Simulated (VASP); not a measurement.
# Hf2TaN2: single point with PBE

Crystal: Hf2TaN2.

```
Hf Ta N
1.0
    -2.13119    2.13119    4.95576
     2.13119   -2.13119    4.95576
     2.13119    2.13119   -4.95576
Hf Ta N
2 1 2
Direct
  0.25000 0.75000 0.50000
  0.75000 0.25000 0.50000
  0.00000 0.00000 0.00000
  0.20517 0.20517 0.00000
  0.79483 0.79483 0.00000
```

The cell was generated, and may not be a known phase.

| Quantity | Value |
| --- | --- |
| Program | VASP 6.6.1 |
| Task | single point |
| Functional | PBE |
| Potentials or basis | VASP PAW PBE potentials, release 64 (Hf_pv, Ta_pv, N) |
| Cutoff | 600 eV |
| k mesh | 6 × 6 × 6 |
| Occupations | gaussian, width 0.1 eV |
| Spin | collinear spin |
| Starting moments | [0.0, 0.0, 1.0, 0.0, 0.0] μB |
| Dipole correction | no |
| Further INCAR settings | ALGO = Normal; EDIFF = 1e-06; NBANDS = 32 |

```json
{
 "Pressure": "-0.6 GPa",
 "Largest force": "0.089 eV/Å",
 "Net moment": "0.00 μB per cell",
 "Valence electrons inside the program's atomic spheres": "Hf 8.57; Ta 8.71; N 3.79"
}
```

Forces in eV/Å, atoms in the order of the input:
```
Hf   0.000  0.000  0.000
Hf   0.000  0.000  0.000
Ta   0.000  0.000  0.000
N    0.000  0.000  0.089
N    0.000  0.000 -0.089
```

Stress tensor (GPa, compression positive):
```
-0.96  0.00  0.00
 0.00 -0.96  0.00
 0.00  0.00  0.06
```

Levels at points of the mesh, in eV from the Fermi level:
Spin up:
```csv
k point,band 17,band 18,band 19,band 20,band 21,band 22,band 23,band 24
"(0.00, 0.00, 0.00)",-4.30,-4.02,-2.23,-0.60,1.44,1.53,1.53,1.93
"(0.50, 0.00, 0.00)",-4.37,-2.23,-0.99,-0.54,-0.51,0.83,0.95,1.38
"(0.50, 0.50, 0.00)",-4.45,-1.20,-0.71,-0.66,0.27,0.56,1.12,1.14
"(0.50, 0.50, 0.50)",-3.94,-2.62,-2.07,-1.63,-0.03,1.04,1.32,1.32
```
Spin down:
```
           k point  band 17  band 18  band 19  band 20  band 21  band 22  band 23  band 24
(0.00, 0.00, 0.00)    -4.30    -4.02    -2.23    -0.60     1.44     1.53     1.53     1.93
(0.50, 0.00, 0.00)    -4.37    -2.23    -0.99    -0.54    -0.51     0.83     0.95     1.38
(0.50, 0.50, 0.00)    -4.45    -1.20    -0.71    -0.66     0.27     0.56     1.12     1.14
(0.50, 0.50, 0.50)    -3.94    -2.62    -2.07    -1.63    -0.03     1.04     1.32     1.32
```

Wall time 12 min on 1 thread of Oxide Virtual Turin-like Processor (shared host), peak memory 0.47 GiB.

Caveat: spin-orbit coupling is left out, which moves the levels of the heavy elements.
